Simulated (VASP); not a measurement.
Here is a VASP 6.6.1 calculation.

Contents of INCAR:

```
SYSTEM = CdO
ALGO = Normal ; EDIFF = 1E-8
ENCUT = 600 ; GGA = PE
GGA_COMPAT = .FALSE. ; IBRION = 8
ISIF = 2 ; ISMEAR = -1
LASPH = .TRUE. ; LCHARG = .TRUE.
LREAL = .FALSE. ; LWAVE = .FALSE.
NBANDS = 16 ; NELM = 120
NSW = 1 ; PREC = Accurate
SIGMA = 0.15
```

File KPOINTS:

```
k-points
0
G
  22 22 22
  0 0 0
```

POSCAR

```
CdO
1.0
    0.0000000000      2.3842780551      2.3842780551
    2.3842780551      0.0000000000      2.3842780551
    2.3842780551      2.3842780551      0.0000000000
Cd O
1 1
Direct
    0.0000000000      0.0000000000      0.0000000000
    0.5000000000      0.5000000000      0.5000000000
```

Potentials or basis: VASP PAW PBE potentials, release 64 (Cd, O).

The run is started by

```bash
$ cat potpaw_PBE.64/Cd/POTCAR potpaw_PBE.64/O/POTCAR > POTCAR
$ mpirun -np 1 vasp_std > vasp.out
```

**Question.** Predict the highest phonon frequency at Γ, LO-TO splitting left out.

**Answer.** 241 cm⁻¹.

Phonon frequencies in cm⁻¹ (negative: imaginary):
| q point | frequencies |
| --- | --- |
| (0.000, 0.000, 0.000) | 0 0 0 241 241 241 |

Caveat: the cell stands under pressure or tension, which shifts response properties.

The PBE phonon run behind this needed 19 min of wall time on one MPI rank of virtual AMD Turin. The host was shared, so the time is rough.
